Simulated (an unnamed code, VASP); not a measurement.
# CuO: VASP beside the unnamed code

```
Cu O
1.0
     2.34185   -1.71130    0.00000
     2.34185    1.71130    0.00000
    -0.85003    0.00000    5.05787
Cu O
2 2
Cartesian
  1.1709 0.8557 0.0000
  0.7459 -0.8557 2.5289
  2.1293 -0.2793 1.2645
  1.7043 0.2793 3.7934
```

Alike in both runs: task single point; functional PBE; k mesh 9 × 9 × 5; no spin polarisation.

|  | VASP | unnamed code |
| --- | --- | --- |
| version | VASP 6.6.1 | unnamed code |
| potentials or method | VASP PAW PBE potentials, release 64 (Cu_sv_GW, O), cutoff 820 eV | plane waves, PAW |
| occupations | fermi-dirac, width 0.1 eV | fermi-dirac |
| valence electrons in the cell | 50 | 50 |

The unnamed code gave:

| Quantity | Value |
| --- | --- |
| gap on the k mesh at the Fermi level (eV) | none |
| pressure (GPa) | 5.8 |
| traceless stress, the component that is largest in VASP (GPa) | 1.21 |
| rms of the force components (eV/Å) | 0.106 |

Question: Which values does VASP return?

Answer: gap on the k mesh at the Fermi level (eV): none; pressure (GPa): 4.9; traceless stress, the component that is largest in VASP (GPa): 1.15; rms of the force components (eV/Å): 0.103.

Atom by atom the forces differ by 0.003 eV/Å (rms over components). A gap of «none» marks a metal or a gap that the smearing closes. The unnamed code's warnings: stress scf threshold loose.
